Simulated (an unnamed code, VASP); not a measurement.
## One calculation of LiBe16, two programs

```
Be Li
1.0
    -2.29000   -3.96640    0.00000
     3.43500   -1.98320    0.00000
     0.00000    0.00000    7.17686
Be Li
16 1
Direct
  0.74128 0.48934 0.99857
  0.51038 0.29840 0.24320
  0.74172 0.48894 0.48835
  0.57448 0.29195 0.74365
  0.51208 0.98372 0.99817
  0.26645 0.78415 0.24272
  0.51166 0.98371 0.48781
  0.18926 0.11064 0.74226
  0.25533 0.42832 0.99719
  0.00799 0.29049 0.24308
  0.25516 0.42863 0.48898
  0.97674 0.49725 0.74382
  0.01684 0.92773 0.99606
  0.76239 0.80566 0.24300
  0.01694 0.92769 0.48889
  0.78190 0.89101 0.74242
  0.37632 0.70177 0.74310
```

Alike in both runs: functional PBE; k mesh 4 × 4 × 3; occupations gaussian, width 0.1 eV; no spin polarisation.

The unnamed code relaxed the structure, and its values are those at the end. VASP's run is a single point on that final structure, the one shown.

|  | VASP | unnamed code |
| --- | --- | --- |
| version | VASP 6.6.1 | unnamed code |
| potentials or method | VASP PAW PBE potentials, release 64 (Be, Li_sv) | scalar-relativistic, plane waves, PAW |
| plane-wave cutoff (eV) | 520 | 420 |
| valence electrons in the cell | 35 | 35 |

```csv
,VASP,unnamed code,unnamed code less VASP
rms of the force components (eV/Å),0.006,0.004,-0.0019
```

The k mesh is coarse, so the values compare programs but aren't converged. Noted on VASP's run: the cutoff is under 1.25 times that of the potentials, so the pressure is a little rough.

Time and hardware:

- unnamed code: 81 s of wall time on 1 thread of an Arm Neoverse V2, started by `dft run input.yaml --threads 1 --pin off --max-ram 3072MiB --backend cpu --events-out ev --progress --plain --runs-dir out`.

Each run was timed once on a shared host, so it is rough. The unnamed code's time covers its whole relaxation, of 14 steps. The unnamed code was a development build.
